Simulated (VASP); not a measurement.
# Ga32O47 (a cell with a defect) in VASP: single point with PBE

Aim: the single point of Ga32O47 (a cell with a defect) with PBE.

Everything below comes from runs of VASP 6.6.1. Logs are shortened: lines on timing, memory, paths and dates and some standing lists are left out, and cuts for length are marked.

## (1) The cell of the first run

The cell holds a defect, 79 atoms: a = 10.798 Å, b = 10.798 Å, c = 10.798 Å, α = 55.86°, β = 55.86°, γ = 55.86°.

## (2) Single point, PBE

INCAR

```
SYSTEM = Ga32O47
PREC = Accurate
ENCUT = 520
EDIFF = 1E-6
ISMEAR = -1
SIGMA = 0.01
LREAL = Auto
LASPH = .TRUE.
NELM = 120
ALGO = Normal
ISIF = 2
LWAVE = .FALSE.
LCHARG = .TRUE.
GGA = PE
LELF = .TRUE.
LVHAR = .TRUE.
NELECT = 696.0
NBANDS = 394
GGA_COMPAT = .FALSE.
```

KPOINTS

```
Automatic mesh
0
G
  1 1 1
  0 0 0
```

POSCAR

```
Ga32O47
1.0
    5.0579508900      2.9202093401      9.0826160100
   -5.0579508885      2.9202093392      9.0826160095
    0.0000000000     -5.8404185818      9.0826160405
Ga O
32 47
Direct
    0.3960901744      0.4473453215      0.4195301615
    0.3190869613      0.3188676194      0.3185048475
    0.0715601451      0.0734285241      0.0711149956
    0.1898102760      0.1735479868      0.1713487173
    0.4278267765      0.4263711971      0.9292517544
    0.3241670704      0.3233326896      0.8158982537
    0.0729223742      0.0707747223      0.5717180257
    0.1763716366      0.1785034556      0.6794450354
    0.4276012473      0.9249105440      0.4303209845
    0.3208718746      0.8220796066      0.3241538577
    0.0754407154      0.5737315631      0.0675759470
    0.1738767408      0.6826327331      0.1764884521
    0.4259644677      0.9266734117      0.9306083755
    0.3216446561      0.8195855310      0.8225233111
    0.0595147444      0.5788534128      0.5766863001
    0.1777652408      0.6791244048      0.6767727525
    0.9302123151      0.4317515727      0.4313420809
    0.8532190043      0.3306589099      0.3029081763
    0.5729405031      0.0700417389      0.0781171636
    0.6773100492      0.1793283200      0.1804494922
    0.9284700940      0.4260579623      0.9281584998
    0.8217170841      0.3198981521      0.8253269065
    0.5633652394      0.0568809679      0.5831357193
    0.6859259626      0.1670843850      0.6933162690
    0.9251736944      0.9342924879      0.4269102959
    0.8214920813      0.8209784626      0.3238516466
    0.5714727098      0.5733331812      0.0709277203
    0.6778614405      0.6792733406      0.1769021515
    0.9276775117      0.9276906323      0.9306317193
    0.8233445617      0.8196113378      0.8235384246
    0.5720054163      0.5697702844      0.5709038592
    0.6763979215      0.6720933947      0.6801700961
    0.3823674137      0.2218251551      0.0210317433
    0.2244754128      0.0268255681      0.3743441200
    0.0412529522      0.3722527641      0.2200148087
    0.1246438509      0.2745163843      0.4757207943
    0.4735026206      0.1235729958      0.2792982467
    0.2778589218      0.4739633962      0.1240749907
    0.3779233424      0.2271982359      0.5258385941
    0.2240156815      0.0274952563      0.8747666077
    0.0248446381      0.3758706776      0.7234069321
    0.1278077167      0.2767767930      0.9712683414
    0.4790289562      0.1273166893      0.7659250299
    0.2763717466      0.4748316707      0.6213114810
    0.3726304019      0.7231730908      0.0291707477
    0.2080604319      0.5301996041      0.3779671664
    0.0223928007      0.8785431709      0.2249586707
    0.1215404174      0.7789360931      0.4734435930
    0.4705368462      0.6231884670      0.2791399171
    0.2772858373      0.9735093021      0.1252279991
    0.3751788494      0.7224205275      0.5266016210
    0.2269319806      0.5252689688      0.8716596259
    0.0253113279      0.8754545599      0.7227257785
    0.1246650395      0.7764782324      0.9737363509
    0.4730652763      0.6214371961      0.7761208314
    0.2775923741      0.9738667728      0.6255560428
    0.8741426443      0.2236144012      0.0278071522
    0.7173660530      0.0392226723      0.3800842831
    0.5250670033      0.3768694521      0.2288156133
    0.9729778299      0.1288762060      0.2753773871
    0.7788121699      0.4710728512      0.1270361718
    0.8713789939      0.2243716458      0.5230214026
    0.7250610255      0.0202452028      0.8835476041
    0.5319476021      0.3701512680      0.7110036059
    0.6241208117      0.2767923128      0.9746816316
    0.9717221066      0.1246629362      0.7763608948
    0.7758089311      0.4709203584      0.6266597656
    0.8766881413      0.7210608170      0.0270314955
    0.7242654941      0.5214259587      0.3733652759
    0.5269903983      0.8733432012      0.2245836178
    0.6252005405      0.7755552001      0.4734263348
    0.9714446444      0.6261653798      0.2762372935
    0.7762495920      0.9740968808      0.1287885877
    0.8669711196      0.7291756571      0.5283878785
    0.7223426146      0.5256392726      0.8768752185
    0.5242513927      0.8666583846      0.7299838421
    0.6246571845      0.7764570424      0.9737603813
    0.9720534039      0.6249827335      0.7767100590
    0.7703288836      0.9842192649      0.6229199741
```

Potentials or basis: VASP PAW PBE potentials, release 64 (Ga_d, O).

Launch:

```
cat potpaw_PBE.64/Ga_d/POTCAR potpaw_PBE.64/O/POTCAR > POTCAR
mpirun -np 1 vasp_gam > vasp.out
```

OUTCAR:

```text
SYSTEM = Ga32O47
   PREC = Accurate
   ENCUT = 520
   EDIFF = 1E-6
   ISMEAR = -1
   LREAL = Auto
   LASPH = .TRUE.
   NELM = 120
   ISIF = 2
   GGA = PE
   NELECT = 696.0

 ion  position               nearest neighbor table
   1  0.396  0.447  0.420-  44 1.91  46 1.91  49 1.91  59 2.03  39 2.05   2 2.80  15 2.85
   2  0.319  0.319  0.319-  37 1.92  38 1.92  36 1.93  59 2.18  46 2.18  39 2.19   1 2.80
   3  0.072  0.073  0.071-  57 1.94  40 1.95  47 1.95  42 2.11  60 2.12  50 2.12   4 2.90
   4  0.190  0.174  0.171-  33 1.93  34 1.95  35 1.98  50 2.05  42 2.11  60 2.16  18 2.85   3 2.90

   5  0.428  0.426  0.929-  55 1.94  38 1.94  65 1.94  33 2.08  52 2.10  64 2.25   6 2.91
   6  0.324  0.323  0.816-  44 1.94  42 1.95  43 1.97  64 2.09  52 2.10  33 2.14   5 2.91
   7  0.073  0.071  0.572-  53 1.95  34 1.95  62 2.00  36 2.10  66 2.11  56 2.12   8 2.90
   8  0.176  0.179  0.679-  40 1.95  41 1.95  39 2.00  36 2.10  56 2.11  66 2.12   7 2.90
   9  0.428  0.925  0.430-  71 1.94  56 1.95  37 1.97  51 2.09  34 2.10  70 2.11  10 2.87
  10  0.321  0.822  0.324-  48 1.96  50 1.96  49 1.96  51 2.09  34 2.10  70 2.11   9 2.87
  11  0.075  0.574  0.068-  68 1.94  35 1.94  52 1.96  54 2.08  38 2.10  72 2.13  12 2.87
  12  0.174  0.683  0.176-  45 1.94  46 1.94  47 1.96  54 2.08  72 2.10  38 2.13  11 2.87
  13  0.426  0.927  0.931-  50 1.94  77 1.95  43 2.03  40 2.09  45 2.10  76 2.11  14 2.90  23 2.90
[... 4 lines left out ...]
  16  0.178  0.679  0.677-  51 1.94  53 1.95  52 1.95  48 2.11  44 2.12  78 2.12  15 2.90
  17  0.930  0.432  0.431-  67 1.92  72 1.92  36 1.93  69 2.18  35 2.18  62 2.19  18 2.80
  18  0.853  0.331  0.303-  60 1.91  35 1.91  61 1.91  69 2.03  62 2.05  17 2.80   4 2.85
  19  0.573  0.070  0.078-  70 1.95  63 1.95  33 1.95  37 2.07  73 2.09  65 2.10  20 2.87
  20  0.677  0.179  0.180-  58 1.94  57 1.95  59 1.97  73 2.10  37 2.12  65 2.12  19 2.87
  21  0.928  0.426  0.928-  42 1.96  78 1.96  61 1.96  57 2.09  41 2.10  75 2.11  22 2.87
  22  0.822  0.320  0.825-  65 1.94  66 1.95  67 1.97  57 2.09  41 2.10  75 2.11  21 2.87
  23  0.563  0.057  0.583-  76 1.87  58 1.91  39 1.94  43 2.05  79 2.13  13 2.90
  24  0.686  0.167  0.693-  63 1.87  64 1.91  62 1.94  79 2.05  43 2.13  30 2.90
  25  0.925  0.934  0.427-  60 1.94  48 1.95  79 1.97  58 2.09  47 2.10  74 2.14  26 2.91
  26  0.821  0.821  0.324-  73 1.94  72 1.94  71 1.94  74 2.08  47 2.10  58 2.25  25 2.91
  27  0.571  0.573  0.071-  75 1.94  45 1.95  59 1.96  77 2.10  49 2.12  61 2.14  28 2.89
  28  0.678  0.679  0.177-  70 1.94  68 1.95  69 1.96  77 2.10  61 2.12  49 2.14  27 2.89
  29  0.928  0.928  0.931-  54 1.94  66 1.95  73 1.96  63 2.07  68 2.12  53 2.14  30 2.90
  30  0.823  0.820  0.824-  78 1.94  77 1.95  79 2.03  53 2.09  68 2.10  63 2.11  29 2.90  24 2.90
[... 48 lines left out ...]
  78  0.972  0.625  0.777-  30 1.94  21 1.96  15 2.05  16 2.12
  79  0.770  0.984  0.623-  25 1.97  30 2.03  24 2.05  23 2.13

  LATTYP: Found a trigonal (rhomboedric) cell.
 ALAT       =    10.7983518812
 COS(alpha) =     0.5612023825

  Lattice vectors:

 A1 = (   5.0579508900,   2.9202093401,   9.0826160100)
 A2 = (  -5.0579508885,   2.9202093392,   9.0826160095)
 A3 = (   0.0000000000,  -5.8404185818,   9.0826160405)

Analysis of symmetry for initial positions (statically):
=====================================================================
 Subroutine PRICEL returns:
 Original cell was already a primitive cell.
[... 271 lines left out ...]
     AMIX     =   0.40;   BMIX     =  1.00
     AMIX_MAG =   1.60;   BMIX_MAG =  1.00
  volume/ion in A,a.u.               =      10.19        68.76
  Fermi-wavevector in a.u.,A,eV,Ry     =   1.559652  2.947315 33.096358  2.432514
  Thomas-Fermi vector in A             =   2.662979
   LORBIT       =      0    0 simple, 1 ext, 2 COOP (PROOUT), +10 PAW based schemes
   GGA     = PE    functional components
   LHFCALC =     F    Hartree Fock is set to
   AEXX    =    0.0000 exact exchange contribution
   IVDW    =     0    specifies the selected vdW correction
   LEPSILON=     F    determine dielectric tensor
   LRPA    =     F    only Hartree local field effects (RPA)
 non-spin polarized calculation
  energy-cutoff  :      520.00
  volume of cell :      804.92
 maximum number of plane-waves:     10826
   NGX = 41   NGY = 41   NGZ = 41

 number of electron     696.0000020 magnetization

 Free energy of the ion-electron system (eV)
  ---------------------------------------------------
  ext. energy  EPLUGINS =         0.00000000
  ---------------------------------------------------
  free energy    TOTEN  =      -477.50578866 eV

  energy without entropy =     -477.50578866  energy(sigma->0) =     -477.50578866

 E-fermi :   4.2015     XC(G=0): -11.8542

 val. band max:        3.9445795490   @ k =   0.0000   0.0000   0.0000
 cond. band min:       6.0908223027   @ k =   0.0000   0.0000   0.0000
 fundamental gap:      2.1462427537
 Fermi energy:         4.2015186868

 k-point     1 :       0.0000    0.0000    0.0000
  band No.  band energies     occupation
      1     -14.6315      2.00000
      2     -13.9365      2.00000
      3     -13.9009      2.00000
      4     -13.8784      2.00000
      5     -13.8132      2.00000
      6     -13.7675      2.00000
[... 352 lines left out ...]
    359      10.0533      0.00000
    360      10.0811      0.00000
 [bands above 360 left out]

------------------------ aborting loop because EDIFF is reached ----------------------------------------

  FORCE on cell =-STRESS in cart. coord.  units (eV):
  Direction    XX          YY          ZZ          XY          YZ          ZX
  --------------------------------------------------------------------------------------
  -------------------------------------------------------------------------------------
  Total      -13.5621124    -14.0116431    -19.7172592      0.4002742      1.3826667      2.3840475
  in kB      -26.9952360    -27.8900218    -39.2469883      0.7967413      2.7521830      4.7454204
  external PRESSURE =     -31.3774154 kB  Pullay stress =       0.0000000 kB

 VOLUME and BASIS-vectors are now :
 -----------------------------------------------------------------------------
  energy-cutoff  :      520.00
  volume of cell :      804.92
      direct lattice vectors                 reciprocal lattice vectors
     5.057950890  2.920209340  9.082616010     0.098854262  0.057073535  0.036700146
    -5.057950888  2.920209339  9.082616010    -0.098854262  0.057073535  0.036700146
     0.000000000 -5.840418582  9.082616040     0.000000000 -0.114147069  0.036700146

 POSITION                                       TOTAL-FORCE (eV/Angst)
 -----------------------------------------------------------------------------------
     -0.25925      0.01278     11.47103         0.032700     -0.002747      0.037513
      0.00111      0.00276      8.68715        -0.008152      0.001165     -0.001051
     -0.00945      0.00806      1.96279         0.000803     -0.000120     -0.009259
      0.08225      0.06033      4.85654        -0.006874     -0.002249      0.012335
      0.00736     -2.93278     16.19839         0.002427      0.005846      0.001596
      0.00422     -2.87435     13.29148        -0.004228     -0.010373     -0.008922
[... 71 lines left out ...]
      1.75547      0.12737     21.55983         0.000550     -0.002348      0.002403
     -1.08185      1.48553     21.59363        -0.007777      0.004175     -0.004025
 -----------------------------------------------------------------------------------
    total drift:                                0.001210      0.002806      0.001284

  FREE ENERGIE OF THE ION-ELECTRON SYSTEM (eV)
  ---------------------------------------------------
  free  energy   TOTEN  =      -477.5057886595 eV

  energy  without entropy=     -477.5057886595  energy(sigma->0) =     -477.50578866
```

Run time: 14 min. Hardware: 1 thread of AMD EPYC 7R43 (Zen 3), shared host; peak memory 0.95 GiB.

What came out:

```yaml
Free_energy: -477.5058 eV
Largest_force: 0.050 eV/Å
```

Forces on the atoms (eV/Å):
```
Ga   0.033 -0.003  0.038
Ga  -0.008  0.001 -0.001
Ga   0.001  0.000 -0.009
Ga  -0.007 -0.002  0.012
Ga   0.002  0.006  0.002
Ga  -0.004 -0.010 -0.009
Ga   0.003  0.000 -0.006
Ga  -0.002 -0.003  0.008
Ga   0.001  0.001  0.012
Ga   0.001 -0.002 -0.011
Ga   0.002 -0.007 -0.009
Ga   0.005 -0.005  0.010
Ga   0.001  0.002  0.010
Ga   0.003 -0.003 -0.008
Ga   0.006  0.004 -0.013
Ga  -0.002 -0.003  0.007
Ga   0.004  0.008  0.001
Ga  -0.012 -0.028 -0.038
Ga   0.002  0.005 -0.015
Ga  -0.001  0.000  0.007
Ga   0.001 -0.001  0.010
Ga  -0.003  0.000 -0.013
Ga  -0.003  0.011 -0.004
Ga  -0.007  0.005  0.005
Ga   0.011 -0.001  0.008
Ga  -0.007  0.000 -0.002
Ga   0.001  0.004 -0.010
Ga  -0.006  0.000  0.010
Ga   0.002 -0.004  0.008
Ga  -0.001 -0.002 -0.010
Ga  -0.003  0.001 -0.008
Ga  -0.006 -0.001  0.014
O    0.001  0.008 -0.001
O   -0.006 -0.002 -0.001
O    0.005  0.004  0.023
O    0.001 -0.001  0.000
O    0.002 -0.004  0.003
O   -0.004  0.000  0.005
O    0.002  0.001  0.001
O    0.002  0.002 -0.002
O    0.005  0.006  0.002
O    0.000 -0.001  0.000
O   -0.001  0.007  0.005
O    0.000 -0.004  0.003
O    0.000 -0.002  0.000
O   -0.008  0.001 -0.022
O   -0.001  0.001  0.002
O    0.000 -0.002 -0.001
O    0.005  0.009  0.008
O    0.002 -0.001 -0.004
O    0.002  0.000 -0.001
O   -0.001  0.001 -0.001
O   -0.003  0.000  0.004
O   -0.002  0.005  0.001
O   -0.001  0.001  0.000
O   -0.003  0.002  0.001
O    0.001 -0.002  0.002
O    0.002  0.004 -0.003
O    0.012  0.001 -0.004
O    0.002 -0.001 -0.002
O   -0.009  0.000 -0.008
O   -0.002 -0.002 -0.003
O   -0.005 -0.004 -0.004
O   -0.004 -0.001  0.003
O    0.004  0.000 -0.001
O   -0.001  0.003 -0.002
O    0.004 -0.004 -0.003
O    0.002 -0.003  0.000
O   -0.004 -0.009  0.001
O   -0.003 -0.003 -0.002
O    0.001 -0.001  0.002
O    0.001  0.001 -0.003
O   -0.001  0.003 -0.001
O   -0.006  0.005  0.001
O    0.003  0.001  0.002
O    0.006  0.003  0.005
O    0.000  0.002  0.001
O    0.001 -0.002  0.002
O   -0.008  0.004 -0.004
```

Caveat: the k points lie up to 0.75 Å⁻¹ apart; the cell carries a net charge on a neutralising background, which shifts energy and pressure; the cell is charged against a uniform background, so pressure and absolute levels hang on convention.
